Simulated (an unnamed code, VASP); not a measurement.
# CsB3C2: VASP beside the unnamed code

Contents of INCAR:

```
PREC = Accurate
ENCUT = 600
EDIFF = 1E-6
ISMEAR = 0
SIGMA = 0.02
LREAL = F
LASPH = T
NELM = 80
ALGO = Normal
ISIF = 3
LWAVE = F
LCHARG = F
GGA = PE
IBRION = 2
NSW = 100
EDIFFG = -0.01
```

The input KPOINTS:

```
Automatic mesh
0
Gamma
  6 8 8
```

File POSCAR:

```
CsB3C2
1.0
    5.0840124789      0.0000000000      0.0000000000
    0.0000000000      2.2518180756      4.7198156041
    0.0000000000     -2.2518180756      4.7198156041
Cs B C
1 3 2
Direct
    0.5000000000      0.0465638510      0.0465638510
    0.0000000000      0.4747350147      0.4747350147
    0.0000000000      0.9436274936      0.5871907957
    0.0000000000      0.5871907957      0.9436274936
    0.0000000000      0.6262760688      0.6262760688
    0.0000000000      0.3216067763      0.3216067763
```

Input for the unnamed code:

```yaml
crystal:
  lattice:
    - [5.0840124789, 0.0, 0.0]
    - [0.0, 2.2518180756, 4.7198156041]
    - [0.0, -2.2518180756, 4.7198156041]
  atoms:
    - { symbol: Cs, position: [0.5, 0.046563851, 0.046563851] }
    - { symbol: B, position: [0.0, 0.4747350147, 0.4747350147] }
    - { symbol: B, position: [0.0, 0.9436274936, 0.5871907957] }
    - { symbol: B, position: [0.0, 0.5871907957, 0.9436274936] }
    - { symbol: C, position: [0.0, 0.6262760688, 0.6262760688] }
    - { symbol: C, position: [0.0, 0.3216067763, 0.3216067763] }
basis:
  ecutwfc: 420
kpoints:
  mp_grid: { grid: [6, 8, 8] }
hamiltonian:
  xc: pbe
scf:
  occupations: { method: gaussian, width: 0.02 }
output:
  forces: true
  stress: true
  eigenvalues: true
  write_density: true
  write_potential: true
  elf: true
  volumetric_format: npy
relax:
  adjacent_minimum: "off"
  f_tol: 0.01
  max_steps: 80
  cell: { stress_tol: 0.05 }
```

Alike in both runs: task relaxation of cell and atoms; functional PBE; k mesh 6 × 8 × 8; occupations gaussian, width 0.02 eV; no spin polarisation.

|  | VASP | unnamed code |
| --- | --- | --- |
| version | VASP 6.6.1 | unnamed code |
| potentials or method | VASP PAW PBE potentials, release 64 (Cs_sv, B, C) | scalar-relativistic, plane waves, PAW |
| plane-wave cutoff (eV) | 600 | 420 |
| valence electrons in the cell | 26 | 26 |

The unnamed code gave:

```
gap on the k mesh at the Fermi level, each at its own relaxed structure (eV)  : 0.77
relaxed volume (Å³/atom)                                                      : 18.17
relaxed length of the cell vector where the two differ most in proportion (Å) : 5.129
```

**Question.** What did VASP give for the same quantities?

**Answer.** gap on the k mesh at the Fermi level, each at its own relaxed structure (eV): 0.77; relaxed volume (Å³/atom): 18.16; relaxed length of the cell vector where the two differ most in proportion (Å): 5.126.

Neither program's run includes spin-orbit coupling.

Run times:

|  | VASP | unnamed code |
| --- | --- | --- |
| wall time | not given | 148 s |
| run on | 1 core | 1 thread |
| processor | Intel Xeon 6975P-C | Intel Xeon at 2.5 GHz (Skylake/Cascade Lake) |
| launch command | `mpirun -np 1 vasp_std > vasp.out` | `dft run input.yaml --threads 1 --pin off --max-ram 2560MiB --backend cpu --events-out ev --progress --plain --runs-dir out` |

Each time is that of a single run on a shared host, so it is rough. The unnamed code's time covers its whole relaxation, of 4 steps. The unnamed code was a development build. These times show the scale of the cost.
